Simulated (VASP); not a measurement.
# Tc (P6_3/mmc) in VASP: further runs

The runs below take Tc through single point, with PBE.

Program: VASP 6.6.1. These are calculated values, not measurements. Logs are shortened: lines on timing, memory, paths and dates and some standing lists are left out, and cuts for length are marked.

## (1) The cell of the first run

Symmetry: P6_3/mmc, No. 194, hexagonal system. Conventional cell: a = 2.685 Å, b = 2.685 Å, c = 4.309 Å, α = 90.00°, β = 90.00°, γ = 120.00°. Tc (site symmetry -6m2) has 12 Tc at 2.65 to 2.68 Å within 3.5 Å.

## (2) Single point, PBE (13.45 Å³/atom)

The input, INCAR:

```
PREC     = Accurate       # precision mode
ENCUT    = 520            # plane-wave cutoff, eV
EDIFF    = 1E-7           # SCF threshold, eV
ISMEAR   = -1             # smearing method
SIGMA    = 0.08           # smearing width, eV
LREAL    = False          # projectors in reciprocal space
LASPH    = True           # aspherical terms in the spheres
NELM     = 80             # most SCF steps
ALGO     = Normal         # electronic algorithm
ISIF     = 2              # what is computed and relaxed
LWAVE    = False          # write WAVECAR
LCHARG   = False          # write CHGCAR
GGA      = PE             # functional
NBANDS   = 20             # bands
```

The input, KPOINTS:

```
Automatic mesh
0
Gamma
  17 17 9
```

The input, POSCAR:

```
Tc
1.0
    2.6845419187      0.0000000000      0.0000000000
   -1.3422709594      2.3248814992      0.0000000000
    0.0000000000      0.0000000000      4.3089834395
Tc
2
Direct
    0.3333333333      0.6666666667      0.2500000000
    0.6666666667      0.3333333333      0.7500000000
```

Potentials or basis: VASP PAW PBE potentials, release 64 (Tc_pv).

Launch:

```console
$ cat potpaw_PBE.64/Tc_pv/POTCAR > POTCAR
$ mpirun -np 1 vasp_std > vasp.out
```

OUTCAR:

```text
PREC = Accurate
   ENCUT = 520
   EDIFF = 1E-7
   ISMEAR = -1
   LREAL = False
   LASPH = True
   NELM = 80
   ISIF = 2
   GGA = PE

 ion  position               nearest neighbor table
   1  0.333  0.667  0.250-   2 2.65   2 2.65   2 2.65   2 2.65   2 2.65   2 2.65
   2  0.667  0.333  0.750-   1 2.65   1 2.65   1 2.65   1 2.65   1 2.65   1 2.65

  LATTYP: Found a hexagonal cell.
 ALAT       =     2.6845419187
 C/A-ratio  =     1.6051093892

  Lattice vectors:

 A1 = (   2.6845419187,   0.0000000000,   0.0000000000)
 A2 = (  -1.3422709594,   2.3248814992,   0.0000000000)
 A3 = (   0.0000000000,   0.0000000000,   4.3089834395)

Analysis of symmetry for initial positions (statically):
=====================================================================
 Subroutine PRICEL returns:
 Original cell was already a primitive cell.

 Routine SETGRP: Setting up the symmetry group for a
 hexagonal supercell.

 Subroutine GETGRP returns: Found 24 space group operations
 (whereof 12 operations were pure point group operations)
 out of a pool of 24 trial point group operations.

The static configuration has the point symmetry D_3d.
 The point group associated with its full space group is D_6h.

Analysis of symmetry for dynamics (positions and initial velocities):
=====================================================================
 Subroutine PRICEL returns:
 Original cell was already a primitive cell.

 Routine SETGRP: Setting up the symmetry group for a
 hexagonal supercell.

 Subroutine GETGRP returns: Found 24 space group operations
 (whereof 12 operations were pure point group operations)
 out of a pool of 24 trial point group operations.

The dynamic configuration has the point symmetry D_3d.
 The point group associated with its full space group is D_6h.

 Subroutine INISYM returns: Found 24 space group operations
 (whereof 12 operations are pure point group operations),
 and found     1 'primitive' translations

----------------------------------------------------------------------------------------

                                     Primitive cell

  volume of cell :      26.8934

  direct lattice vectors                    reciprocal lattice vectors
     2.684541919  0.000000000  0.000000000     0.372503030  0.215064725  0.000000000
    -1.342270959  2.324881499  0.000000000     0.000000000  0.430129450  0.000000000
     0.000000000  0.000000000  4.308983440     0.000000000  0.000000000  0.232073299

  length of vectors
     2.684541919  2.684541919  4.308983440     0.430129450  0.430129450  0.232073299

  position of ions in fractional coordinates (direct lattice)
     0.333333333  0.666666667  0.250000000
     0.666666667  0.333333333  0.750000000

  ion indices of the primitive-cell ions
   primitive index   ion index
                 1           1
                 2           2

----------------------------------------------------------------------------------------

 KPOINTS: Automatic mesh

Automatic generation of k-mesh.
 Grid dimensions read from file:
 generate k-points for:   17   17    9

 Generating k-lattice:

  Cartesian coordinates                     Fractional coordinates (reciprocal lattice)
     0.021911943  0.012650866  0.000000000     0.058823529  0.000000000  0.000000000
     0.000000000  0.025301732  0.000000000     0.000000000  0.058823529  0.000000000
     0.000000000  0.000000000  0.025785922     0.000000000  0.000000000  0.111111111

  Length of vectors
     0.025301732  0.025301732  0.025785922

  Shift w.r.t. Gamma in fractional coordinates (k-lattice)
     0.000000000  0.000000000  0.000000000

 Subroutine IBZKPT returns following result:
 ===========================================

 Found    165 irreducible k-points:

 Following reciprocal coordinates:
            Coordinates               Weight
  0.000000  0.000000  0.000000      1.000000
  0.058824  0.000000  0.000000      6.000000
  0.117647  0.000000  0.000000      6.000000
  0.176471 -0.000000  0.000000      6.000000
  0.235294  0.000000  0.000000      6.000000
  0.294118 -0.000000  0.000000      6.000000
[... 16 lines left out ...]
  0.411765  0.117647  0.000000     12.000000
  0.176471  0.176471  0.000000      6.000000
 [... further k-points ...]
   k-points           NKPTS =    165   k-points in BZ     NKDIM =    165   number of bands    NBANDS=     20
   number of dos      NEDOS =    301   number of ions     NIONS =      2
   total plane-waves  NPLWV =  12800
   dimension x,y,z NGX =    20 NGY =   20 NGZ =   32
   dimension x,y,z NGXF=    40 NGYF=   40 NGZF=   64
   ions per type =               2
   NGX,Y,Z   is equivalent  to a cutoff of  12.39, 12.39, 12.35 a.u.
   NGXF,Y,Z  is equivalent  to a cutoff of  24.77, 24.77, 24.69 a.u.
 SYSTEM =  unknown system
   PREC   = accura    normal or accurate (medium, high low for compatibility)
   ISTART =      0    job   : 0-new  1-cont  2-samecut
   ICHARG =      2    charge: 1-file 2-atom 10-const
   ISPIN  =      1    spin polarized calculation?
   LNONCOLLINEAR =      F non collinear calculations
   LSORBIT =      F    spin-orbit coupling
   LASPH  =      T    aspherical Exc in radial PAW
   ENCUT  =  520.0 eV  38.22 Ry    6.18 a.u.   4.99  4.99  8.01*2*pi/ulx,y,z
   NELM   =     80;   NELMIN=  2; NELMDL= -5     # of ELM steps
   EDIFF  = 0.1E-06   stopping-criterion for ELM
   LREAL  =      F    real-space projection
   EDIFFG = 0.1E-05   stopping-criterion for IOM
   NSW    =      0    number of steps for IOM
   IBRION =     -1    ionic relax: 0-MD 1-quasi-New 2-CG
   NFREE  =      0    steps in history (QN), initial steepest desc. (CG)
   ISIF   =      2    stress and relaxation
   ISYM   =      2    0-nonsym 1-usesym 2-fastsym
   POTIM  = 0.5000    time-step for ionic-motion
   TEBEG  =    0.0;   TEEND  =   0.0 temperature during run
   PSTRESS=    0.0 pullay stress
   NELECT =      26.0000    total number of electrons
   NUPDOWN=      -1.0000    fix difference up-down
   EMIN   =  10.00;   EMAX   =-10.00  energy-range for DOS
   EFERMI =   0.00;   METHOD = LEGACY
   ISMEAR =    -1;   SIGMA  =   0.08  broadening in eV -4-tet -1-fermi 0-gaus
   EFERMI_NEDOS =   21; number of points for ismear=-14 and -15
   IALGO  =     38    algorithm
   IMIX   =      4    mixing-type and parameters
     AMIX     =   0.40;   BMIX     =  1.00
     AMIX_MAG =   1.60;   BMIX_MAG =  1.00
  volume/ion in A,a.u.               =      13.45        90.74
  Fermi-wavevector in a.u.,A,eV,Ry     =   1.618766  3.059024 35.652740  2.620402
  Thomas-Fermi vector in A             =   2.712976
   LORBIT       =      0    0 simple, 1 ext, 2 COOP (PROOUT), +10 PAW based schemes
   GGA     = PE    functional components
   LHFCALC =     F    Hartree Fock is set to
   AEXX    =    0.0000 exact exchange contribution
   IVDW    =     0    specifies the selected vdW correction
   LEPSILON=     F    determine dielectric tensor
   LRPA    =     F    only Hartree local field effects (RPA)
 non-spin polarized calculation
  energy-cutoff  :      520.00
  volume of cell :       26.89
 maximum number of plane-waves:       744
 NGX is ok and might be reduce to    20

 number of electron      26.0000010 magnetization

 Free energy of the ion-electron system (eV)
  ---------------------------------------------------
  ext. energy  EPLUGINS =         0.00000000
  ---------------------------------------------------
  free energy    TOTEN  =       -20.58163967 eV

  energy without entropy =      -20.54262047  energy(sigma->0) =      -20.56213007

 E-fermi :  13.7353     XC(G=0): -14.1677

 val. band max:       13.7166809579   @ k =   0.1176   0.0588   0.1111
 cond. band min:      13.7521596829   @ k =   0.2353   0.1765   0.4444
 fundamental gap:      0.0354787250
 Fermi energy:        13.7353423647

 k-point     1 :       0.0000    0.0000    0.0000
  band No.  band energies     occupation
      1     -25.8905      2.00000
      2     -24.5350      2.00000
      3     -24.5350      2.00000
      4     -24.3116      2.00000
      5     -24.3116      2.00000
      6     -24.2701      2.00000
[... 12 lines left out ...]
     19      25.6539      0.00000
     20      28.0850      0.00000

 k-point     2 :       0.0588    0.0000    0.0000
  band No.  band energies     occupation
      1     -25.8733      2.00000
      2     -24.5748      2.00000
      3     -24.5479      2.00000
      4     -24.3529      2.00000
      5     -24.3169      2.00000
      6     -24.2773      2.00000
[... 12 lines left out ...]
     19      25.6422      0.00000
     20      28.3798      0.00000

 k-point     3 :       0.1176    0.0000    0.0000
  band No.  band energies     occupation
      1     -25.8230      2.00000
      2     -24.6886      2.00000
      3     -24.5842      2.00000
      4     -24.4694      2.00000
      5     -24.3329      2.00000
      6     -24.2988      2.00000
[... 12 lines left out ...]
     19      25.5791      0.00000
     20      29.1768      0.00000

 k-point     4 :       0.1765   -0.0000    0.0000
  band No.  band energies     occupation
      1     -25.7428      2.00000
      2     -24.8604      2.00000
      3     -24.6413      2.00000
      4     -24.6374      2.00000
      5     -24.3583      2.00000
      6     -24.3352      2.00000
[... 12 lines left out ...]
     19      25.4267      0.00000
     20      30.0710      0.00000

 k-point     5 :       0.2353    0.0000    0.0000
  band No.  band energies     occupation
      1     -25.6385      2.00000
      2     -25.0666      2.00000
      3     -24.8415      2.00000
      4     -24.6992      2.00000
      5     -24.3906      2.00000
      6     -24.3865      2.00000
[... 12 lines left out ...]
     19      25.1982      0.00000
     20      29.7213      0.00000
[... 353 lines left out ...]
      6     -24.5478      2.00000
[... 12 lines left out ...]
     19      25.6716      0.00000
     20      26.1573      0.00000

 k-point    22 :       0.3529    0.1176    0.0000
  band No.  band energies     occupation
      1     -25.5699      2.00000
      2     -25.3273      2.00000
      3     -25.2400      2.00000
      4     -24.9262      2.00000
      5     -24.6310      2.00000
      6     -24.5793      2.00000
[... 12 lines left out ...]
     19      25.8052      0.00000
     20      26.8069      0.00000

 k-point    23 :       0.4118    0.1176    0.0000
  band No.  band energies     occupation
      1     -25.6389      2.00000
      2     -25.3739      2.00000
      3     -25.1625      2.00000
      4     -24.9607      2.00000
      5     -24.6895      2.00000
      6     -24.5961      2.00000
[... 12 lines left out ...]
     19      26.1601      0.00000
     20      26.2521      0.00000

 k-point    24 :       0.1765    0.1765    0.0000
  band No.  band energies     occupation
      1     -25.4894      2.00000
      2     -25.1763      2.00000
      3     -25.1669      2.00000
      4     -24.7512      2.00000
      5     -24.5343      2.00000
      6     -24.4679      2.00000
[... 12 lines left out ...]
     19      25.1199      0.00000
     20      28.6531      0.00000

 [... further k-points ...]

------------------------ aborting loop because EDIFF is reached ----------------------------------------

  FORCE on cell =-STRESS in cart. coord.  units (eV):
  Direction    XX          YY          ZZ          XY          YZ          ZX
  --------------------------------------------------------------------------------------
  -------------------------------------------------------------------------------------
  Total        4.1543180      4.1543180      3.9697422     -0.0000000      0.0000000      0.0000000
  in kB      247.4938911    247.4938911    236.4977700     -0.0000000      0.0000000      0.0000000
  external PRESSURE =     243.8285174 kB  Pullay stress =       0.0000000 kB

 VOLUME and BASIS-vectors are now :
 -----------------------------------------------------------------------------
  energy-cutoff  :      520.00
  volume of cell :       26.89
      direct lattice vectors                 reciprocal lattice vectors
     2.684541919  0.000000000  0.000000000     0.372503030  0.215064725  0.000000000
    -1.342270959  2.324881499  0.000000000     0.000000000  0.430129450  0.000000000
     0.000000000  0.000000000  4.308983440     0.000000000  0.000000000  0.232073299

 POSITION                                       TOTAL-FORCE (eV/Angst)
 -----------------------------------------------------------------------------------
     -0.00000      1.54992      1.07725        -0.000000      0.000000      0.000000
      1.34227      0.77496      3.23174         0.000000     -0.000000      0.000000
 -----------------------------------------------------------------------------------
    total drift:                               -0.000000      0.000000     -0.000000

  FREE ENERGIE OF THE ION-ELECTRON SYSTEM (eV)
  ---------------------------------------------------
  free  energy   TOTEN  =       -20.5816396668 eV

  energy  without entropy=      -20.5426204690  energy(sigma->0) =      -20.56213007
```

Run time: 25 s. Hardware: 1 thread of Intel Xeon 6975P-C (Granite Rapids), shared host; peak memory 0.18 GiB.

What came out:

| Quantity | Value |
| --- | --- |
| Free energy | -20.5816 eV |
| Pressure | 24.4 GPa |
| Band gap on the k mesh | zero (bands 13 and 14 overlap by 3.26 eV) |

Levels at points of the mesh, in eV from the Fermi level:
| k point | band 9 | band 10 | band 11 | band 12 | band 13 | band 14 | band 15 | band 16 | band 17 | band 18 |
| --- | --- | --- | --- | --- | --- | --- | --- | --- | --- | --- |
| (0.00, 0.00, 0.00) | -1.71 | -1.71 | -1.64 | -0.92 | -0.92 | -0.14 | -0.14 | 1.87 | 2.76 | 2.76 |

Caveat: the cell stands under pressure.

[end of part 1 of 2]

The gap in the log of VASP goes by the Fermi energy; the results here count the filled bands.